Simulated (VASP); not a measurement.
A run of VASP 6.6.1:

Contents of INCAR:

```
SYSTEM = SiO2
PREC = Accurate ; ENCUT = 600
EDIFF = 1E-6 ; ISMEAR = 0
SIGMA = 0.02 ; LREAL = .FALSE.
LASPH = .TRUE. ; NELM = 120
ALGO = Normal ; ISIF = 2
LWAVE = .FALSE. ; LCHARG = .TRUE.
GGA = PS ; LELF = .TRUE.
LVHAR = .TRUE. ; NBANDS = 34
GGA_COMPAT = .FALSE.
```

Contents of KPOINTS:

```
Automatic mesh
0
G
  9 9 6
  0 0 0
```

File POSCAR:

```
SiO2
1.0
    4.9489673544      0.0000000000      0.0000000000
   -2.4744836772      4.2859314514      0.0000000000
    0.0000000000      0.0000000000      5.4416247716
Si O
3 6
Direct
    0.4703276556      0.0000000000      0.6666666667
    0.0000000000      0.4703276556      0.3333333333
    0.5296723444      0.5296723444      0.0000000000
    0.4125023444      0.2669910724      0.7854675671
    0.2669910724      0.4125023444      0.2145324329
    0.7330089276      0.1455112720      0.4521342337
    0.5874976556      0.8544887280      0.8811990996
    0.8544887280      0.5874976556      0.1188009004
    0.1455112720      0.7330089276      0.5478657663
```

Potentials or basis: VASP PAW PBE potentials, release 64 (Si, O).

Run with:

```console
$ cat potpaw_PBE.64/Si/POTCAR potpaw_PBE.64/O/POTCAR > POTCAR
$ mpirun -np 1 vasp_std > vasp.out
```

Hardware: 1 thread of Oxide Virtual Turin-like Processor (shared host).

Question: Estimate the wall time of this run.

Answer: It took 5.6 min on 1 thread of Oxide Virtual Turin-like Processor (shared host), peak memory 0.36 GiB. Counts: scf iterations 14, k points 62.
